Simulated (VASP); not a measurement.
# Ta3N in VASP: a series of runs

Runs on Ta3N. Level: PBE. Tasks: single point.

Everything below comes from runs of VASP 6.6.1. Logs are shortened: lines on timing, memory, paths and dates and some standing lists are left out, and cuts for length are marked.

## 1. The cell of the first run

The cell holds a slab with vacuum, 4 atoms: a = 2.874 Å, b = 2.874 Å, c = 20.027 Å, α = 90.00°, β = 90.00°, γ = 109.47°.

## 2. Single point, PBE

INCAR reads:

```
PREC = Accurate ; ENCUT = 520
EDIFF = 1E-6 ; ISMEAR = 0
SIGMA = 0.1 ; LREAL = False
LASPH = True ; NELM = 80
ALGO = Normal ; ISIF = 2
LWAVE = False ; LCHARG = True
LDIPOL = True ; IDIPOL = 3
DIPOL = 0.5 0.5 0.360 ; GGA = PE
LELF = True ; LVHAR = True
LVACPOTAV = True ; NBANDS = 27
```

KPOINTS reads:

```
Automatic mesh
0
Gamma
  10 10 1
```

POSCAR reads:

```
Ta3N
1.0
    2.8743098524      0.0000000000      0.0000000000
   -0.9581032841      2.7099253172      0.0000000000
    0.0000000000      0.0000000000     20.0266897040
Ta N
3 1
Direct
    0.5000000000      0.5000000000      0.1997334587
    0.0000000000      0.0000000000      0.3127671377
    0.5000000000      0.5000000000      0.4257663064
    0.5000000000      0.8333333333      0.5000714106
```

Potentials or basis: VASP PAW PBE potentials, release 64 (Ta_pv, N).

The run is started by

```sh
cat potpaw_PBE.64/Ta_pv/POTCAR potpaw_PBE.64/N/POTCAR > POTCAR
mpirun -np 1 vasp_std > vasp.out
```

OUTCAR:

```text
PREC = Accurate
   ENCUT = 520
   EDIFF = 1E-6
   ISMEAR = 0
   LREAL = False
   LASPH = True
   NELM = 80
   ISIF = 2
   GGA = PE

 ion  position               nearest neighbor table
   1  0.500  0.500  0.200-   2 2.81   2 2.81   2 3.26   2 3.26
   2  0.000  0.000  0.313-   3 2.81   3 2.81   1 2.81   1 2.81   3 3.26   3 3.26   1 3.26   1 3.26

   3  0.500  0.500  0.426-   4 1.77   4 2.43   2 2.81   2 2.81   2 3.26   2 3.26
   4  0.500  0.833  0.500-   3 1.77   3 2.43

  LATTYP: Found a base centered orthorhombic cell.
 ALAT       =     3.3189671341
 B/A-ratio  =     1.4142135623
 C/A-ratio  =     6.0340126596

  Lattice vectors:

 A1 = (   2.8743098524,   0.0000000000,   0.0000000000)
 A2 = (  -0.9581032841,   2.7099253172,   0.0000000000)
 A3 = (   0.0000000000,   0.0000000000,  20.0266897040)

Analysis of symmetry for initial positions (statically):
=====================================================================
 Subroutine PRICEL returns:
 Original cell was already a primitive cell.

 Routine SETGRP: Setting up the symmetry group for a
 base centered orthorhombic supercell.

 Subroutine GETGRP returns: Found  1 space group operations
 (whereof  1 operations were pure point group operations)
 out of a pool of  8 trial point group operations.

The static configuration has the point symmetry C_1 .

Analysis of symmetry for dynamics (positions and initial velocities):
=====================================================================
 Subroutine PRICEL returns:
 Original cell was already a primitive cell.

 Routine SETGRP: Setting up the symmetry group for a
 base centered orthorhombic supercell.

 Subroutine GETGRP returns: Found  1 space group operations
 (whereof  1 operations were pure point group operations)
 out of a pool of  8 trial point group operations.

The dynamic configuration has the point symmetry C_1 .

 Subroutine INISYM returns: Found  1 space group operations
 (whereof  1 operations are pure point group operations),
 and found     1 'primitive' translations

----------------------------------------------------------------------------------------

                                     Primitive cell

  volume of cell :     155.9912

  direct lattice vectors                    reciprocal lattice vectors
     2.874309852  0.000000000  0.000000000     0.347909603  0.123004620  0.000000000
    -0.958103284  2.709925317  0.000000000     0.000000000  0.369013859  0.000000000
     0.000000000  0.000000000 20.026689704     0.000000000  0.000000000  0.049933365

  length of vectors
     2.874309852  2.874309852 20.026689704     0.369013859  0.369013859  0.049933365

  position of ions in fractional coordinates (direct lattice)
     0.500000000  0.500000000  0.199733459
     0.000000000  0.000000000  0.312767138
     0.500000000  0.500000000  0.425766306
     0.500000000  0.833333333  0.500071411

  ion indices of the primitive-cell ions
   primitive index   ion index
                 1           1
                 2           2
                 3           3
                 4           4

----------------------------------------------------------------------------------------

 KPOINTS: Automatic mesh

Automatic generation of k-mesh.
 Grid dimensions read from file:
 generate k-points for:   10   10    1

 Generating k-lattice:

  Cartesian coordinates                     Fractional coordinates (reciprocal lattice)
     0.034790960  0.012300462  0.000000000     0.100000000  0.000000000  0.000000000
     0.000000000  0.036901386  0.000000000     0.000000000  0.100000000  0.000000000
     0.000000000  0.000000000  0.049933365     0.000000000  0.000000000  1.000000000

  Length of vectors
     0.036901386  0.036901386  0.049933365

  Shift w.r.t. Gamma in fractional coordinates (k-lattice)
     0.000000000  0.000000000  0.000000000

 Subroutine IBZKPT returns following result:
 ===========================================

 Found     52 irreducible k-points:

 Following reciprocal coordinates:
            Coordinates               Weight
  0.000000  0.000000  0.000000      1.000000
  0.100000  0.000000  0.000000      2.000000
  0.000000  0.100000  0.000000      2.000000
  0.200000  0.000000  0.000000      2.000000
  0.000000  0.200000  0.000000      2.000000
  0.300000  0.000000  0.000000      2.000000
[... 16 lines left out ...]
 -0.300000  0.100000  0.000000      2.000000
  0.100000 -0.300000  0.000000      2.000000
 [... further k-points ...]
   k-points           NKPTS =     52   k-points in BZ     NKDIM =     52   number of bands    NBANDS=     27
   number of dos      NEDOS =    301   number of ions     NIONS =      4
   total plane-waves  NPLWV =  86400
   dimension x,y,z NGX =    24 NGY =   24 NGZ =  150
   dimension x,y,z NGXF=    48 NGYF=   48 NGZF=  300
   ions per type =               3   1
   NGX,Y,Z   is equivalent  to a cutoff of  13.88, 13.88, 12.45 a.u.
   NGXF,Y,Z  is equivalent  to a cutoff of  27.76, 27.76, 24.90 a.u.
 SYSTEM =  unknown system
   PREC   = accura    normal or accurate (medium, high low for compatibility)
   ISTART =      0    job   : 0-new  1-cont  2-samecut
   ICHARG =      2    charge: 1-file 2-atom 10-const
   ISPIN  =      1    spin polarized calculation?
   LNONCOLLINEAR =      F non collinear calculations
   LSORBIT =      F    spin-orbit coupling
   LASPH  =      T    aspherical Exc in radial PAW
   ENCUT  =  520.0 eV  38.22 Ry    6.18 a.u.   5.34  5.34 37.24*2*pi/ulx,y,z
   NELM   =     80;   NELMIN=  2; NELMDL= -5     # of ELM steps
   EDIFF  = 0.1E-05   stopping-criterion for ELM
   LREAL  =      F    real-space projection
   EDIFFG = 0.1E-04   stopping-criterion for IOM
   NSW    =      0    number of steps for IOM
   IBRION =     -1    ionic relax: 0-MD 1-quasi-New 2-CG
   NFREE  =      0    steps in history (QN), initial steepest desc. (CG)
   ISIF   =      2    stress and relaxation
   ISYM   =      2    0-nonsym 1-usesym 2-fastsym
   POTIM  = 0.5000    time-step for ionic-motion
   TEBEG  =    0.0;   TEEND  =   0.0 temperature during run
   PSTRESS=    0.0 pullay stress
   NELECT =      38.0000    total number of electrons
   NUPDOWN=      -1.0000    fix difference up-down
   EMIN   =  10.00;   EMAX   =-10.00  energy-range for DOS
   EFERMI =   0.00;   METHOD = LEGACY
   ISMEAR =     0;   SIGMA  =   0.10  broadening in eV -4-tet -1-fermi 0-gaus
   EFERMI_NEDOS =   21; number of points for ismear=-14 and -15
   IALGO  =     38    algorithm
   IMIX   =      4    mixing-type and parameters
     AMIX     =   0.40;   BMIX     =  1.00
     AMIX_MAG =   1.60;   BMIX_MAG =  1.00
  volume/ion in A,a.u.               =      39.00       263.17
  Fermi-wavevector in a.u.,A,eV,Ry     =   1.022436  1.932123 14.223187  1.045375
  Thomas-Fermi vector in A             =   2.156115
   LORBIT       =      0    0 simple, 1 ext, 2 COOP (PROOUT), +10 PAW based schemes
   GGA     = PE    functional components
   LHFCALC =     F    Hartree Fock is set to
   AEXX    =    0.0000 exact exchange contribution
   IVDW    =     0    specifies the selected vdW correction
   LEPSILON=     F    determine dielectric tensor
   LRPA    =     F    only Hartree local field effects (RPA)
 non-spin polarized calculation
 Gauss-broadening in eV      SIGMA  =   0.10
  energy-cutoff  :      520.00
  volume of cell :      155.99
 maximum number of plane-waves:      4238
 NGX is ok and might be reduce to    24

 dipolmoment           0.000000      0.000000     -0.327575 electrons x Angstroem

 number of electron      37.9999995 magnetization

 dipolmoment           0.000000      0.000000      0.135219 electrons x Angstroem

 Free energy of the ion-electron system (eV)
  ---------------------------------------------------
  ext. energy  EPLUGINS =         0.00000000
  ---------------------------------------------------
  free energy    TOTEN  =       -40.88343249 eV

  energy without entropy =      -40.85764829  energy(sigma->0) =      -40.87054039

 E-fermi :  -1.8148     XC(G=0):  -5.8127

 val. band max:       -1.8181853947   @ k =   0.2000  -0.3000   0.0000
 cond. band min:      -1.8125133913   @ k =   0.0000   0.0000   0.0000
 fundamental gap:      0.0056720034
 Fermi energy:        -1.8147715858

 k-point     1 :       0.0000    0.0000    0.0000
  band No.  band energies     occupation
      1     -36.1826      2.00000
      2     -35.7600      2.00000
      3     -35.4936      2.00000
      4     -35.2750      2.00000
      5     -35.2381      2.00000
      6     -35.1667      2.00000
[... 19 lines left out ...]
     26       2.0259      0.00000
     27       2.0718      0.00000

 k-point     2 :       0.1000    0.0000    0.0000
  band No.  band energies     occupation
      1     -36.1608      2.00000
      2     -35.7740      2.00000
      3     -35.5234      2.00000
      4     -35.3241      2.00000
      5     -35.2972      2.00000
      6     -35.1470      2.00000
[... 19 lines left out ...]
     26       1.9476      0.00000
     27       2.1181      0.00000

 k-point     3 :       0.0000    0.1000    0.0000
  band No.  band energies     occupation
      1     -36.1604      2.00000
      2     -35.7736      2.00000
      3     -35.5301      2.00000
      4     -35.3302      2.00000
      5     -35.3007      2.00000
      6     -35.1449      2.00000
[... 19 lines left out ...]
     26       1.8949      0.00000
     27       2.2100      0.00000

 k-point     4 :       0.2000    0.0000    0.0000
  band No.  band energies     occupation
      1     -36.1077      2.00000
      2     -35.8377      2.00000
      3     -35.6425      2.00000
      4     -35.4476      2.00000
      5     -35.3729      2.00000
      6     -35.2461      2.00000
[... 19 lines left out ...]
     26       1.8913      0.00000
     27       2.1329      0.00000

 k-point     5 :       0.0000    0.2000    0.0000
  band No.  band energies     occupation
      1     -36.1077      2.00000
      2     -35.8394      2.00000
      3     -35.6600      2.00000
      4     -35.4898      2.00000
      5     -35.3562      2.00000
      6     -35.2624      2.00000
[... 19 lines left out ...]
     26       1.9860      0.00000
     27       2.3096      0.00000

 k-point     6 :       0.3000    0.0000    0.0000
  band No.  band energies     occupation
      1     -36.0774      2.00000
      2     -35.9886      2.00000
      3     -35.7716      2.00000
      4     -35.6384      2.00000
      5     -35.4019      2.00000
      6     -35.3957      2.00000
[... 444 lines left out ...]
      1     -36.1383      2.00000
      2     -36.0631      2.00000
      3     -35.8530      2.00000
      4     -35.7436      2.00000
      5     -35.4829      2.00000
      6     -35.4595      2.00000
[... 19 lines left out ...]
     26       2.9244      0.00000
     27       3.4343      0.00000

 k-point    22 :       0.1000   -0.4000    0.0000
  band No.  band energies     occupation
      1     -36.1595      2.00000
      2     -36.0664      2.00000
      3     -35.9327      2.00000
      4     -35.7620      2.00000
      5     -35.4706      2.00000
      6     -35.4261      2.00000
[... 19 lines left out ...]
     26       2.8807      0.00000
     27       3.3611      0.00000

 k-point    23 :      -0.3000    0.1000    0.0000
  band No.  band energies     occupation
      1     -36.0724      2.00000
      2     -35.9239      2.00000
      3     -35.7612      2.00000
      4     -35.5944      2.00000
      5     -35.4635      2.00000
      6     -35.4060      2.00000
[... 19 lines left out ...]
     26       2.0412      0.00000
     27       2.3465      0.00000

 k-point    24 :       0.1000   -0.3000    0.0000
  band No.  band energies     occupation
      1     -36.0763      2.00000
      2     -35.9352      2.00000
      3     -35.7838      2.00000
      4     -35.6610      2.00000
      5     -35.4453      2.00000
      6     -35.3953      2.00000
[... 19 lines left out ...]
     26       2.1905      0.00000
     27       2.6943      0.00000

 [... further k-points ...]

------------------------ aborting loop because EDIFF is reached ----------------------------------------

  FORCE on cell =-STRESS in cart. coord.  units (eV):
  Direction    XX          YY          ZZ          XY          YZ          ZX
  --------------------------------------------------------------------------------------
  -------------------------------------------------------------------------------------
  Total        2.7417594      1.9611648      2.6409985     -1.0365856      3.4250012     -2.7359683
  in kB       28.1604668     20.1430211     27.1255572    -10.6467161     35.1780069    -28.1009871
  external PRESSURE =      25.1430150 kB  Pullay stress =       0.0000000 kB

 VOLUME and BASIS-vectors are now :
 -----------------------------------------------------------------------------
  energy-cutoff  :      520.00
  volume of cell :      155.99
      direct lattice vectors                 reciprocal lattice vectors
     2.874309852  0.000000000  0.000000000     0.347909603  0.123004620  0.000000000
    -0.958103284  2.709925317  0.000000000     0.000000000  0.369013859  0.000000000
     0.000000000  0.000000000 20.026689704     0.000000000  0.000000000  0.049933365

 POSITION                                       TOTAL-FORCE (eV/Angst)
 -----------------------------------------------------------------------------------
      0.95810      1.35496      4.00000         0.047533     -0.000135      0.199149
      0.00000      0.00000      6.26369         0.211784      0.147577     -1.402530
      0.95810      1.35496      8.52669         1.112766     -2.674010      0.938871
      0.63874      2.25827     10.01477        -1.372084      2.526568      0.264510
 -----------------------------------------------------------------------------------
    total drift:                               -0.000015      0.000037     -0.000059

  FREE ENERGIE OF THE ION-ELECTRON SYSTEM (eV)
  ---------------------------------------------------
  free  energy   TOTEN  =       -40.8834324904 eV

  energy  without entropy=      -40.8576482904  energy(sigma->0) =      -40.87054039

 vacuum level on the upper side and lower side of the slab         6.214         3.072
```

Wall time 8.6 min (1 thread of Intel Xeon 6975P-C (Granite Rapids), shared host); peak memory 0.37 GiB.

What came out:

```yaml
Free_energy: -40.8834 eV
Largest_force: 3.045 eV/Å
Band_gap_on_the_k_mesh: zero (bands 19 and 20 overlap by 0.46 eV)
```

Forces in eV/Å, atoms in the order of the input:
```
Ta   0.048  0.000  0.199
Ta   0.212  0.148 -1.403
Ta   1.113 -2.674  0.939
N   -1.372  2.527  0.265
```

Caveat: spin-orbit coupling is left out, which moves the levels of the heavy elements.

## 3. Single point, PBE

INCAR reads:

```
ALGO = Normal
DIPOL = 0.5 0.5 0.363
EDIFF = 1E-7
ENCUT = 520
GGA = PE
IDIPOL = 3
ISIF = 2
ISMEAR = 0
LASPH = True
LCHARG = True
LDIPOL = True
LELF = True
LREAL = False
LVACPOTAV = True
LVHAR = True
LWAVE = False
NBANDS = 27
NELM = 80
PREC = Accurate
SIGMA = 0.1
```

KPOINTS reads:

```
k-points
0
Gamma
  10 10 1
```

Edit POSCAR of step 2 so:

```diff
@@ -11,2 +11,2 @@
     0.5000000000      0.5000000000      0.4257663064
-    0.5000000000      0.8333333333      0.5000714106
+    0.5000000000      0.6666666667      0.5118735025
```

Potentials or basis: VASP PAW PBE potentials, release 64 (Ta_pv, N).

The run is started by

```sh
cat potpaw_PBE.64/Ta_pv/POTCAR potpaw_PBE.64/N/POTCAR > POTCAR
mpirun -np 1 vasp_std > vasp.out
```

Wall time 9 min (1 thread of Intel Xeon 6975P-C (Granite Rapids), shared host); peak memory 0.37 GiB.

The run converged. Its results:

```
Free energy            : -39.9632 eV
Largest force          : 1.624 eV/Å
Band gap on the k mesh : zero (bands 19 and 20 overlap by 0.40 eV)
```

Forces on the atoms (eV/Å):
```
Ta   0.041  0.003  0.235
Ta   0.117  0.031 -0.961
Ta   0.672 -1.401  0.437
N   -0.830  1.367  0.288
```

Levels at points of the mesh, in eV from the Fermi level:
| k point | band 16 | band 17 | band 18 | band 19 | band 20 | band 21 | band 22 | band 23 |
| --- | --- | --- | --- | --- | --- | --- | --- | --- |
| (0.00, 0.00, 0.00) | -0.81 | -0.21 | -0.03 | 0.17 | 0.60 | 0.94 | 1.52 | 2.45 |
| (0.50, 0.00, 0.00) | -1.46 | -0.85 | -0.43 | 0.17 | 1.34 | 1.66 | 3.12 | 3.54 |
| (0.00, 0.50, 0.00) | -1.45 | -0.99 | -0.31 | 0.16 | 1.03 | 1.49 | 3.13 | 3.55 |
| (0.50, 0.50, 0.00) | -1.68 | -1.21 | -0.39 | -0.23 | 2.05 | 2.30 | 2.61 | 3.60 |

Caveat: spin-orbit coupling is left out, which moves the levels of the heavy elements.

## 4. Single point, PBE

INCAR reads:

```
ALGO = Normal
DIPOL = 0.5 0.5 0.360
EDIFF = 1E-6
ENCUT = 520
GGA = PE
IDIPOL = 3
ISIF = 2
ISMEAR = 0
LASPH = True
LCHARG = False
LDIPOL = True
LREAL = False
LWAVE = False
NBANDS = 27
NELM = 80
PREC = Accurate
SIGMA = 0.1
```

KPOINTS is that of step 3.

Edit POSCAR of step 3 so:

```diff
@@ -11,2 +11,2 @@
     0.5000000000      0.5000000000      0.4257663064
-    0.5000000000      0.6666666667      0.5118735025
+    0.6666666667      0.8333333333      0.5011694790
```

The run is started by

```sh
cat potpaw_PBE.64/Ta_pv/POTCAR potpaw_PBE.64/N/POTCAR > POTCAR
mpirun -np 1 vasp_std > vasp.out
```

It took 9.1 min on 1 thread of Intel Xeon 6975P-C (Granite Rapids), shared host; peak memory 0.37 GiB.

Results (log left out):

| Item | Value |
| --- | --- |
| Free energy | -40.6637 eV |
| Largest force | 2.861 eV/Å |
| Band gap on the k mesh | zero (bands 19 and 20 overlap by 0.62 eV) |

Forces in eV/Å, atoms in the order of the input:
```
Ta   0.026 -0.041  0.147
Ta   0.235  0.237 -1.208
Ta  -0.858 -2.619  0.771
N    0.596  2.423  0.291
```

Levels at points of the mesh, in eV from the Fermi level:
```csv
k point,band 16,band 17,band 18,band 19,band 20,band 21,band 22,band 23
"(0.00, 0.00, 0.00)",-1.18,-0.66,-0.06,-0.02,0.65,1.25,1.44,2.50
"(0.50, 0.00, 0.00)",-1.54,-1.10,-0.47,-0.04,1.20,2.08,3.06,3.50
"(0.00, 0.50, 0.00)",-1.50,-1.26,-0.41,-0.31,0.58,1.46,3.09,3.50
"(0.50, 0.50, 0.00)",-1.79,-1.13,-0.51,0.11,1.89,2.09,2.71,3.96
```

Caveat: spin-orbit coupling is left out, which moves the levels of the heavy elements.

## 5. Overview

```csv
cell,gap on the mesh (eV),largest force (eV/Å)
"as given, atomic positions A",none,3.04
"as given, atomic positions B",none,1.62
"as given, atomic positions C",none,2.86
```

Alike in all rows: task single point; level PBE; potentials or basis VASP PAW PBE potentials, release 64 (Ta_pv, N); no spin polarisation; k mesh 10 × 10 × 1; cutoff (eV) 520; smearing gaussian 0.1 eV.

Caveats: spin-orbit coupling is left out, which moves the levels of the heavy elements.

Total energies depend on the potentials used, so only differences within one code and one set of settings carry meaning.
